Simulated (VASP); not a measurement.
# GaN (R3m) in VASP: single point with r2SCAN

Aim: the single point of GaN with r2SCAN.

Program: VASP 6.6.1. These are calculated values, not measurements. Logs are shortened: lines on timing, memory, paths and dates and some standing lists are left out, and cuts for length are marked.

## (1) The cell of the first run

The structure is trigonal, space group R3m (No. 160). The conventional cell has a = 3.180 Å, b = 3.180 Å, c = 8.210 Å, α = 90.00°, β = 90.00°, γ = 120.00°. Ga (site symmetry 3m) has 4 N at 1.97 to 2.03 Å within 2.6 Å. Within 2.6 Å of N (site symmetry 3m) lie 4 Ga at 1.97 to 2.03 Å.

## (2) Single point, r2SCAN (strain along [111] +5.4%)

POSCAR reads:

```
GaN
1.0
    0.0806624313      2.3296149756      2.3296149756
    2.3296149756      0.0806624313      2.3296149756
    2.3296149756      2.3296149756      0.0806624313
Ga N
1 1
Direct
    0.0016009285      0.0016009285      0.0016009285
    0.2483990715      0.2483990715      0.2483990715
```

INCAR.step1 reads:

```
SYSTEM = GaN
PREC = Accurate
ENCUT = 1460
ISMEAR = 0
SIGMA = 0.01
LREAL = .FALSE.
LASPH = .TRUE.
NELM = 120
NBANDS = 16
GGA = PE
ALGO = Normal
EDIFF = 1E-5
LWAVE = .TRUE.
LCHARG = .FALSE.
GGA_COMPAT = .FALSE.
```

INCAR.step2 reads:

```
SYSTEM = GaN
PREC = Accurate
ENCUT = 1460
EDIFF = 1E-6
ISMEAR = 0
SIGMA = 0.01
LREAL = .FALSE.
LASPH = .TRUE.
NELM = 120
ALGO = Normal
ISIF = 2
LWAVE = .FALSE.
LCHARG = .FALSE.
METAGGA = R2SCAN
LMIXTAU = .TRUE.
NBANDS = 16
ISTART = 1
GGA_COMPAT = .FALSE.
```

KPOINTS reads:

```
regular mesh
0
G
  10 10 10
  0 0 0
```

Potentials or basis: VASP PAW PBE potentials, release 64 (Ga_d, N_h).

Launch:

```
cat potpaw_PBE.64/Ga_d/POTCAR potpaw_PBE.64/N_h/POTCAR > POTCAR
cp INCAR.step1 INCAR
mpirun -np 1 vasp_std > vasp.out
cp INCAR.step2 INCAR
mpirun -np 1 vasp_std > vasp.out
```

OUTCAR:

```text
SYSTEM = GaN
   PREC = Accurate
   ENCUT = 1460
   EDIFF = 1E-6
   ISMEAR = 0
   LREAL = .FALSE.
   LASPH = .TRUE.
   NELM = 120
   ISIF = 2
   METAGGA = R2SCAN
   ISTART = 1

 ion  position               nearest neighbor table
   1  0.002  0.002  0.002-   2 1.97   2 1.97   2 1.97   2 2.03
   2  0.248  0.248  0.248-   1 1.97   1 1.97   1 1.97   1 2.03

  LATTYP: Found a trigonal (rhomboedric) cell.
 ALAT       =     3.2955603919
 COS(alpha) =     0.5343045084

  Lattice vectors:

 A1 = (   0.0806624313,   2.3296149756,   2.3296149756)
 A2 = (   2.3296149756,   0.0806624313,   2.3296149756)
 A3 = (   2.3296149756,   2.3296149756,   0.0806624313)

Analysis of symmetry for initial positions (statically):
=====================================================================
 Subroutine PRICEL returns:
 Original cell was already a primitive cell.

 Routine SETGRP: Setting up the symmetry group for a
 trigonal (rhombohedral) supercell.

 Subroutine GETGRP returns: Found  6 space group operations
 (whereof  6 operations were pure point group operations)
 out of a pool of 12 trial point group operations.

The static configuration has the point symmetry C_3v.

Analysis of symmetry for dynamics (positions and initial velocities):
=====================================================================
 Subroutine PRICEL returns:
 Original cell was already a primitive cell.

 Routine SETGRP: Setting up the symmetry group for a
 trigonal (rhombohedral) supercell.

 Subroutine GETGRP returns: Found  6 space group operations
 (whereof  6 operations were pure point group operations)
 out of a pool of 12 trial point group operations.

The dynamic configuration has the point symmetry C_3v.

 Subroutine INISYM returns: Found  6 space group operations
 (whereof  6 operations are pure point group operations),
 and found     1 'primitive' translations

----------------------------------------------------------------------------------------

                                     Primitive cell

  volume of cell :      23.9734

  direct lattice vectors                    reciprocal lattice vectors
     0.080662431  2.329614976  2.329614976    -0.226109212  0.218542233  0.218542233
     2.329614976  0.080662431  2.329614976     0.218542233 -0.226109212  0.218542233
     2.329614976  2.329614976  0.080662431     0.218542233  0.218542233 -0.226109212

  length of vectors
     3.295560392  3.295560392  3.295560392     0.382944893  0.382944893  0.382944893

  position of ions in fractional coordinates (direct lattice)
[... 75 lines left out ...]
   LSORBIT =      F    spin-orbit coupling
   LASPH  =      T    aspherical Exc in radial PAW
   ENCUT  = 1460.0 eV 107.31 Ry   10.36 a.u.  10.27 10.27 10.27*2*pi/ulx,y,z
   NELM   =    120;   NELMIN=  2; NELMDL=  0     # of ELM steps
   EDIFF  = 0.1E-05   stopping-criterion for ELM
   LREAL  =      F    real-space projection
   EDIFFG = 0.1E-04   stopping-criterion for IOM
   NSW    =      0    number of steps for IOM
   IBRION =     -1    ionic relax: 0-MD 1-quasi-New 2-CG
   NFREE  =      0    steps in history (QN), initial steepest desc. (CG)
   ISIF   =      2    stress and relaxation
   ISYM   =      2    0-nonsym 1-usesym 2-fastsym
   POTIM  = 0.5000    time-step for ionic-motion
   TEBEG  =    0.0;   TEEND  =   0.0 temperature during run
   PSTRESS=    0.0 pullay stress
   NELECT =      18.0000    total number of electrons
   NUPDOWN=      -1.0000    fix difference up-down
   EMIN   =  10.00;   EMAX   =-10.00  energy-range for DOS
   EFERMI =   0.00;   METHOD = LEGACY
   ISMEAR =     0;   SIGMA  =   0.01  broadening in eV -4-tet -1-fermi 0-gaus
   EFERMI_NEDOS =   21; number of points for ismear=-14 and -15
   IALGO  =     38    algorithm
   IMIX   =      4    mixing-type and parameters
     AMIX     =   0.40;   BMIX     =  1.00
     AMIX_MAG =   1.60;   BMIX_MAG =  1.00
  volume/ion in A,a.u.               =      11.99        80.89
  Fermi-wavevector in a.u.,A,eV,Ry     =   1.487953  2.811824 30.123369  2.214005
  Thomas-Fermi vector in A             =   2.601049
   LORBIT       =      0    0 simple, 1 ext, 2 COOP (PROOUT), +10 PAW based schemes
   METAGGA = R2SCAN    functional components
   LHFCALC =     F    Hartree Fock is set to
   AEXX    =    0.0000 exact exchange contribution
   IVDW    =     0    specifies the selected vdW correction
   LEPSILON=     F    determine dielectric tensor
   LRPA    =     F    only Hartree local field effects (RPA)
 non-spin polarized calculation
 Gauss-broadening in eV      SIGMA  =   0.01
  energy-cutoff  :     1460.00
  volume of cell :       23.97
 maximum number of plane-waves:      3053
 NGX is ok and might be reduce to    42

 number of electron      18.0000001 magnetization

 Free energy of the ion-electron system (eV)
  ---------------------------------------------------
  ext. energy  EPLUGINS =         0.00000000
  ---------------------------------------------------
  free energy    TOTEN  =       -21.82924775 eV

  energy without entropy =      -21.82924775  energy(sigma->0) =      -21.82924775

 E-fermi :   5.0555     XC(G=0): -12.3568

 val. band max:        4.9152080101   @ k =   0.0000   0.0000   0.0000
 cond. band min:       6.5428515967   @ k =   0.0000   0.0000   0.0000
 fundamental gap:      1.6276435866
 Fermi energy:         5.0555489563

 k-point     1 :       0.0000    0.0000    0.0000
  band No.  band energies     occupation
      1     -11.5378      2.00000
      2      -9.0065      2.00000
      3      -9.0051      2.00000
      4      -9.0051      2.00000
      5      -8.7021      2.00000
      6      -8.7021      2.00000
[... 433 lines left out ...]
      3      -8.8072      2.00000
      4      -8.7923      2.00000
      5      -8.6485      2.00000
      6      -7.8241      2.00000
[... 8 lines left out ...]
     15      27.0925      0.00000
     16      27.6454      0.00000

 [... further k-points ...]
[... 5 lines left out ...]
  --------------------------------------------------------------------------------------
  -------------------------------------------------------------------------------------
  Total       -1.1964506     -1.1964506     -1.1964506     -0.8109383     -0.8109383     -0.8109383
  in kB      -79.9606424    -79.9606424    -79.9606424    -54.1962631    -54.1962631    -54.1962631
  external PRESSURE =     -79.9606424 kB  Pullay stress =       0.0000000 kB

 VOLUME and BASIS-vectors are now :
 -----------------------------------------------------------------------------
  energy-cutoff  :     1460.00
  volume of cell :       23.97
      direct lattice vectors                 reciprocal lattice vectors
     0.080662431  2.329614976  2.329614976    -0.226109212  0.218542233  0.218542233
     2.329614976  0.080662431  2.329614976     0.218542233 -0.226109212  0.218542233
     2.329614976  2.329614976  0.080662431     0.218542233  0.218542233 -0.226109212

 POSITION                                       TOTAL-FORCE (eV/Angst)
 -----------------------------------------------------------------------------------
      0.00759      0.00759      0.00759         0.010274      0.010274      0.010274
      1.17738      1.17738      1.17738        -0.010274     -0.010274     -0.010274
 -----------------------------------------------------------------------------------
    total drift:                                0.000966      0.000966      0.000966

  FREE ENERGIE OF THE ION-ELECTRON SYSTEM (eV)
  ---------------------------------------------------
  free  energy   TOTEN  =       -21.8292477466 eV

  energy  without entropy=      -21.8292477466  energy(sigma->0) =      -21.82924775
```

OUTCAR.step1:

```text
SYSTEM = GaN
   PREC = Accurate
   ENCUT = 1460
   ISMEAR = 0
   LREAL = .FALSE.
   LASPH = .TRUE.
[... 679 lines left out ...]
      0.00759      0.00759      0.00759         0.022862      0.022862      0.022862
      1.17738      1.17738      1.17738        -0.022862     -0.022862     -0.022862
 -----------------------------------------------------------------------------------
    total drift:                                0.000505      0.000505      0.000505

  FREE ENERGIE OF THE ION-ELECTRON SYSTEM (eV)
  ---------------------------------------------------
  free  energy   TOTEN  =       -12.1193966238 eV

  energy  without entropy=      -12.1193966238  energy(sigma->0) =      -12.11939662
```

OSZICAR.step1:

```text
N       E                     dE             d eps       ncg     rms          rms(c)
DAV:   1     0.141201596345E+03    0.14120E+03   -0.16116E+04  4032   0.365E+03
DAV:   2     0.185372722266E+01   -0.13935E+03   -0.12740E+03  4080   0.545E+02
DAV:   3    -0.136793865722E+02   -0.15533E+02   -0.15177E+02  4296   0.112E+02
DAV:   4    -0.140461751325E+02   -0.36679E+00   -0.36600E+00  4568   0.177E+01
DAV:   5    -0.140513688801E+02   -0.51937E-02   -0.51936E-02  4680   0.194E+00    0.753E+00
DAV:   6    -0.121293678597E+02    0.19220E+01   -0.50589E+00  5504   0.384E+01    0.216E+00
DAV:   7    -0.121265287720E+02    0.28391E-02   -0.26767E-01  3952   0.649E+00    0.134E+00
DAV:   8    -0.121222531989E+02    0.42756E-02   -0.64164E-02  4280   0.316E+00    0.422E-01
DAV:   9    -0.121191460171E+02    0.31072E-02   -0.97491E-03  5576   0.221E+00    0.804E-02
DAV:  10    -0.121194151213E+02   -0.26910E-03   -0.95901E-04  4296   0.410E-01    0.286E-02
DAV:  11    -0.121193953899E+02    0.19731E-04   -0.11014E-04  5608   0.175E-01    0.748E-03
DAV:  12    -0.121193966238E+02   -0.12339E-05   -0.13071E-05  3800   0.554E-02
   1 F= -.12119397E+02 E0= -.12119397E+02  d E =-.336660E-88
```

It took 6.5 min on 1 thread of Intel Xeon 6975P-C (Granite Rapids), shared host; peak memory 0.44 GiB.

What came out:

```
Free energy            : -21.8292 eV
Pressure               : -8.0 GPa
Largest force          : 0.018 eV/Å
Band gap on the k mesh : 1.63 eV
```

Forces on the atoms (eV/Å):
```
Ga   0.010  0.010  0.010
N   -0.010 -0.010 -0.010
```

Caveat: the cell differs from its parent crystal (strain along [111] +5.4%); the cell stands under tension; the structure was generated, so it needn't be the stable form of GaN; the PAW data sets were made with another functional, which shifts forces and pressure a little.
